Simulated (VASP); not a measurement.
# W2Se (Fm-3m) in VASP: relaxation of cell and atoms with PBE

Aim: the relaxation of cell and atoms of W2Se with PBE.

All numbers are computed with VASP 6.6.1; they aren't measurements. Logs are shortened: lines on timing, memory, paths and dates and some standing lists are left out, and cuts for length are marked.

**1. The cell of the first run**

It takes space group Fm-3m (No. 225, cubic). The conventional cell has a = 6.010 Å, b = 6.010 Å, c = 6.010 Å, α = 90.00°, β = 90.00°, γ = 90.00°. Within 3.4 Å of W (site symmetry -43m) lie 4 Se at 2.60 Å and 6 W at 3.01 Å. Se (site symmetry m-3m) has 8 W at 2.60 Å within 3.4 Å.

The cell was generated, and may not be a known phase.

**2. Relaxation of cell and atoms, PBE**

INCAR reads:

```
PREC = Accurate ; ENCUT = 500
EDIFF = 1E-7 ; ISMEAR = 0
SIGMA = 0.2 ; LREAL = F
LASPH = T ; NELM = 120
ALGO = Normal ; ISIF = 3
LWAVE = F ; LCHARG = F
GGA = PE ; IBRION = 2
NSW = 36 ; EDIFFG = -0.08
GGA_COMPAT = F ; NELMIN = 4
```

KPOINTS reads:

```
Automatic mesh
0
Gamma
  6 6 6
```

POSCAR reads:

```
W2Se
1.0
    0.0000000000      3.0051222400      3.0051222400
    3.0051222400      0.0000000000      3.0051222400
    3.0051222400      3.0051222400      0.0000000000
W Se
2 1
Direct
    0.7500000000      0.7500000000      0.7500000000
    0.2500000000      0.2500000000      0.2500000000
    0.0000000000      0.0000000000      0.0000000000
```

Potentials or basis: VASP PAW PBE potentials, release 64 (W_sv, Se).

Run with:

```
$ cat potpaw_PBE.64/W_sv/POTCAR potpaw_PBE.64/Se/POTCAR > POTCAR
$ mpirun -np 1 vasp_std > vasp.out
```

OUTCAR:

```text
PREC = Accurate
   ENCUT = 500
   EDIFF = 1E-7
   ISMEAR = 0
   LREAL = F
   LASPH = T
   NELM = 120
   ISIF = 3
   GGA = PE
   IBRION = 2
   NSW = 36
   EDIFFG = -0.08
   NELMIN = 4

 ion  position               nearest neighbor table
   1  0.750  0.750  0.750-   3 2.60   3 2.60   3 2.60   3 2.60   2 3.01   2 3.01   2 3.01   2 3.01
                             2 3.01   2 3.01
   2  0.250  0.250  0.250-   3 2.60   3 2.60   3 2.60   3 2.60   1 3.01   1 3.01   1 3.01   1 3.01
                             1 3.01   1 3.01
   3  0.000  0.000  0.000-   1 2.60   1 2.60   1 2.60   2 2.60   2 2.60   2 2.60   2 2.60   1 2.60

  LATTYP: Found a face centered cubic cell.
 ALAT       =     6.0102444800

  Lattice vectors:

 A1 = (   0.0000000000,   3.0051222400,   3.0051222400)
 A2 = (   3.0051222400,   0.0000000000,   3.0051222400)
 A3 = (   3.0051222400,   3.0051222400,   0.0000000000)

Analysis of symmetry for initial positions (statically):
=====================================================================
 Subroutine PRICEL returns:
 Original cell was already a primitive cell.

 Routine SETGRP: Setting up the symmetry group for a
 face centered cubic supercell.

 Subroutine GETGRP returns: Found 48 space group operations
 (whereof 48 operations were pure point group operations)
 out of a pool of 48 trial point group operations.

The static configuration has the point symmetry O_h .

Analysis of symmetry for dynamics (positions and initial velocities):
=====================================================================
 Subroutine PRICEL returns:
 Original cell was already a primitive cell.

 Routine SETGRP: Setting up the symmetry group for a
 face centered cubic supercell.

 Subroutine GETGRP returns: Found 48 space group operations
 (whereof 48 operations were pure point group operations)
 out of a pool of 48 trial point group operations.

The dynamic configuration has the point symmetry O_h .

 Subroutine INISYM returns: Found 48 space group operations
 (whereof 48 operations are pure point group operations),
 and found     1 'primitive' translations

----------------------------------------------------------------------------------------

                                     Primitive cell

  volume of cell :      54.2771

  direct lattice vectors                    reciprocal lattice vectors
     0.000000000  3.005122240  3.005122240    -0.166382583  0.166382583  0.166382583
     3.005122240  0.000000000  3.005122240     0.166382583 -0.166382583  0.166382583
     3.005122240  3.005122240  0.000000000     0.166382583  0.166382583 -0.166382583
[... 83 lines left out ...]
   ISIF   =      3    stress and relaxation
   ISYM   =      2    0-nonsym 1-usesym 2-fastsym
   POTIM  = 0.5000    time-step for ionic-motion
   TEBEG  =    0.0;   TEEND  =   0.0 temperature during run
   PSTRESS=    0.0 pullay stress
   NELECT =      34.0000    total number of electrons
   NUPDOWN=      -1.0000    fix difference up-down
   EMIN   =  10.00;   EMAX   =-10.00  energy-range for DOS
   EFERMI =   0.00;   METHOD = LEGACY
   ISMEAR =     0;   SIGMA  =   0.20  broadening in eV -4-tet -1-fermi 0-gaus
   EFERMI_NEDOS =   21; number of points for ismear=-14 and -15
   IALGO  =     38    algorithm
   IMIX   =      4    mixing-type and parameters
     AMIX     =   0.40;   BMIX     =  1.00
     AMIX_MAG =   1.60;   BMIX_MAG =  1.00
  volume/ion in A,a.u.               =      18.09       122.09
  Fermi-wavevector in a.u.,A,eV,Ry     =   1.400755  2.647044 26.696208  1.962116
  Thomas-Fermi vector in A             =   2.523684
   LORBIT       =      0    0 simple, 1 ext, 2 COOP (PROOUT), +10 PAW based schemes
   GGA     = PE    functional components
   LHFCALC =     F    Hartree Fock is set to
   AEXX    =    0.0000 exact exchange contribution
   IVDW    =     0    specifies the selected vdW correction
   LEPSILON=     F    determine dielectric tensor
   LRPA    =     F    only Hartree local field effects (RPA)
 conjugate gradient relaxation of ions
 non-spin polarized calculation
 Gauss-broadening in eV      SIGMA  =   0.20
  energy-cutoff  :      500.00
  volume of cell :       54.28
 maximum number of plane-waves:      1411
   NGX = 15   NGY = 15   NGZ = 15

--------------------------------------- Ionic step        1  -------------------------------------------

 number of electron      33.9999996 magnetization

 Free energy of the ion-electron system (eV)
  ---------------------------------------------------
  ext. energy  EPLUGINS =         0.00000000
  ---------------------------------------------------
  free energy    TOTEN  =       -25.67635518 eV

  energy without entropy =      -25.59632678  energy(sigma->0) =      -25.63634098

------------------------ aborting loop because EDIFF is reached ----------------------------------------

  FORCE on cell =-STRESS in cart. coord.  units (eV):
  Direction    XX          YY          ZZ          XY          YZ          ZX
  --------------------------------------------------------------------------------------
  -------------------------------------------------------------------------------------
  Total       -1.7487371     -1.7487371     -1.7487371     -0.0000000     -0.0000000      0.0000000
  in kB      -51.6200818    -51.6200818    -51.6200818     -0.0000000     -0.0000000      0.0000000
  external PRESSURE =     -51.6200818 kB  Pullay stress =       0.0000000 kB
[... 24 lines left out ...]
--------------------------------------- Ionic step        2  -------------------------------------------

 number of electron      34.0000001 magnetization

 E-fermi :  10.3350     XC(G=0): -12.5809

 val. band max:       10.3084956271   @ k =  -0.1667   0.1667   0.0000
 cond. band min:      10.3557444177   @ k =  -0.3333   0.3333   0.1667
 fundamental gap:      0.0472487906
 Fermi energy:        10.3350385140

 k-point     1 :       0.0000    0.0000    0.0000
  band No.  band energies     occupation
      1     -63.7691      2.00000
      2     -63.6879      2.00000
      3     -28.2265      2.00000
      4     -28.2265      2.00000
      5     -28.2265      2.00000
      6     -27.8368      2.00000
[... 409 lines left out ...]
--------------------------------------- Ionic step        3  -------------------------------------------

 number of electron      34.0000001 magnetization

 Free energy of the ion-electron system (eV)
  ---------------------------------------------------
  ext. energy  EPLUGINS =         0.00000000
  ---------------------------------------------------
  free energy    TOTEN  =       -25.70244522 eV

  energy without entropy =      -25.62706831  energy(sigma->0) =      -25.66475676

 E-fermi :   9.5801     XC(G=0): -12.2840

 val. band max:        9.5357137530   @ k =  -0.3333   0.5000   0.1667
 cond. band min:       9.6097688564   @ k =  -0.3333   0.3333   0.1667
 fundamental gap:      0.0740551034
 Fermi energy:         9.5801431339

 k-point     1 :       0.0000    0.0000    0.0000
  band No.  band energies     occupation
      1     -64.6038      2.00000
      2     -64.5416      2.00000
      3     -28.9940      2.00000
      4     -28.9940      2.00000
      5     -28.9940      2.00000
      6     -28.6725      2.00000
[... 403 lines left out ...]
  FREE ENERGIE OF THE ION-ELECTRON SYSTEM (eV)
  ---------------------------------------------------
  free  energy   TOTEN  =       -25.7024452238 eV

  energy  without entropy=      -25.6270683050  energy(sigma->0) =      -25.66475676

 reached required accuracy - stopping structural energy minimisation
```

OSZICAR:

```text
N       E                     dE             d eps       ncg     rms          rms(c)
DAV:   1     0.347558697063E+03    0.34756E+03   -0.20207E+04   688   0.172E+03
DAV:   2    -0.116995774767E+02   -0.35926E+03   -0.35196E+03   756   0.490E+02
DAV:   3    -0.261299703890E+02   -0.14430E+02   -0.13953E+02   837   0.909E+01
[... 29 lines left out ...]
DAV:   6    -0.257024410915E+02    0.54916E-03   -0.32643E-03   809   0.446E-01    0.461E-02
DAV:   7    -0.257024464754E+02   -0.53839E-05   -0.18602E-04   924   0.875E-02    0.172E-02
DAV:   8    -0.257024457750E+02    0.70046E-06   -0.20652E-05   753   0.248E-02    0.266E-03
DAV:   9    -0.257024452046E+02    0.57033E-06   -0.12898E-06   672   0.692E-03    0.157E-03
DAV:  10    -0.257024452238E+02   -0.19183E-07   -0.95484E-08   426   0.213E-03
   3 F= -.25702445E+02 E0= -.25664757E+02  d E =-.260900E-01
```

Wall time 48 s (1 thread of Intel Xeon (Emerald Rapids), shared host); peak memory 0.19 GiB.

Results:

| Item | Value |
| --- | --- |
| Free energy | -25.7024 eV |
| Relaxed volume | 17.58 Å³/atom |
| Relaxed cell | a = 4.209 Å, b = 4.209 Å, c = 4.209 Å, α = 60.00°, β = 60.00°, γ = 60.00° |
| Space group after relaxing (to 0.1 Å) | Fm-3m (No. 225) |
| Energy gained by relaxing | 8.7 meV/atom |
| Ionic steps | 3 |
| Pressure after relaxing | -0.1 GPa |
| Band gap on the k mesh | zero (bands 17 and 18 overlap by 2.51 eV) |

The path:
```csv
step,energy change (eV),largest force (eV/Å),pressure (GPa),volume (Å³)
1,0.0000,0.0000,-5.16,54.28
2,0.0809,0.0000,12.60,49.83
3,-0.0261,0.0000,-0.11,52.74
```

Final structure:
```
W Se
1.0
     0.00000    2.97651    2.97651
     2.97651    0.00000    2.97651
     2.97651    2.97651    0.00000
W Se
2 1
Cartesian
  4.4648 4.4648 4.4648
  1.4883 1.4883 1.4883
  0.0000 0.0000 0.0000
```

Caveat: spin-orbit coupling is left out, which moves the levels of the heavy elements.

The gap in the log of VASP goes by the Fermi energy; the results here count the filled bands.